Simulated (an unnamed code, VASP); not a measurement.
Na in VASP and in the unnamed code

```xyz
1
Lattice="-2.1810 2.1810 2.1175 2.1810 -2.1810 2.1175 2.1810 2.1810 -2.1175" Properties=species:S:1:pos:R:3 pbc="T T T"
Na    0.0000    0.0000    0.0000
```

Change from the starting cell: equal xx and yy strain of +3 %, crystal datasets.

Alike in both runs: task electric field gradients; functional PBE; k mesh 12 × 12 × 12; occupations fermi-dirac, width 0.05 eV; no spin polarisation.

|  | VASP | unnamed code |
| --- | --- | --- |
| version | VASP 6.6.1 | unnamed code |
| potentials or method | VASP PAW PBE potentials, release 64 (Na_pv), cutoff 520 eV | all-electron PAW with datasets made for the crystal, scalar-relativistic |

The unnamed code gave:

```
pressure (GPa)                                                : -0.6
traceless stress, the component that is largest in VASP (GPa) : -0.05
size of Vzz on the site where it differs most (V/Å²)          : 0.1
```

Q: Which values does VASP return?

A: Pressure (GPa): -0.6; traceless stress, the component that is largest in VASP (GPa): -0.05; size of Vzz on the site where it differs most (V/Å²): 0.2.

The unnamed code ran all-electron here, and VASP with PAW potentials.

Cost of the runs:

- unnamed code: 5.7 s of wall time on 1 thread of an AMD EPYC 7B13 (Zen 3), started by `dft run input.yaml --threads 1 --pin off --max-ram 3072MiB --backend cpu --events-out ev --progress --plain --runs-dir out`.

Each time is that of a single run on a shared host, so it is rough. A time includes anything else that the run computed. The unnamed code was a development build.
